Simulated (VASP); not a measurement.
Runs of VASP 6.6.1 on O. The structure is that of space group Fd-3m (No. 227), or close to it. The cells are those of the table. 

| level | cell | k mesh | smearing | gap on the mesh (eV) | pressure (GPa) |
| --- | --- | --- | --- | --- | --- |
| PBE | a = 3.094 Å, angles 60.0°, 2 atoms | 43 × 43 × 43 | fermi-dirac 0.0612256 eV | none | 2.4 |
| r2SCAN | a = 3.029 Å, angles 60.0°, 2 atoms | 13 × 13 × 13 | fermi-dirac 0.1 eV | none | (a) |
| r2SCAN | a = 3.062 Å, angles 60.0°, 2 atoms | 13 × 13 × 13 | fermi-dirac 0.1 eV | none | 1.9 |
| PBE | a = 3.072 Å, angles 60.0°, 2 atoms | 43 × 43 × 43 | fermi-dirac 0.0612256 eV | none | 5.2 |
| r2SCAN | a = 3.156 Å, angles 60.0°, 2 atoms | 13 × 13 × 13 | fermi-dirac 0.1 eV | none | (b) |
| r2SCAN | a = 3.125 Å, angles 60.0°, 2 atoms | 13 × 13 × 13 | fermi-dirac 0.1 eV | none | -5.8 |
| r2SCAN | a = 3.094 Å, angles 60.0°, 2 atoms | 13 × 13 × 13 | fermi-dirac 0.1 eV | none | -2.3 |

Alike in all rows: task single point; potentials or basis VASP PAW PBE potentials, release 64 (O); no spin polarisation; cutoff (eV) 520.

Fill in the values left out.

(a) 6.9; (b) -8.8.

Caveats: the PAW data sets were made with another functional, which shifts forces and pressure a little (at least some runs); the cell stands under pressure (at least some runs); the cell stands under tension (at least some runs).

A gap of «none» marks levels without a gap at the run's occupations.

Wall times with 2 atoms in the input: r2SCAN single point (5 runs), 32 to 64 s each; PBE single point (2 runs), 2 to 2.1 min each. They ran on one MPI rank of various Intel Xeon processors. Launch command: `mpirun -np 1 vasp_std > vasp.out`. Each time covers all that its run computed. The hosts were shared with other jobs, which can slow a run.
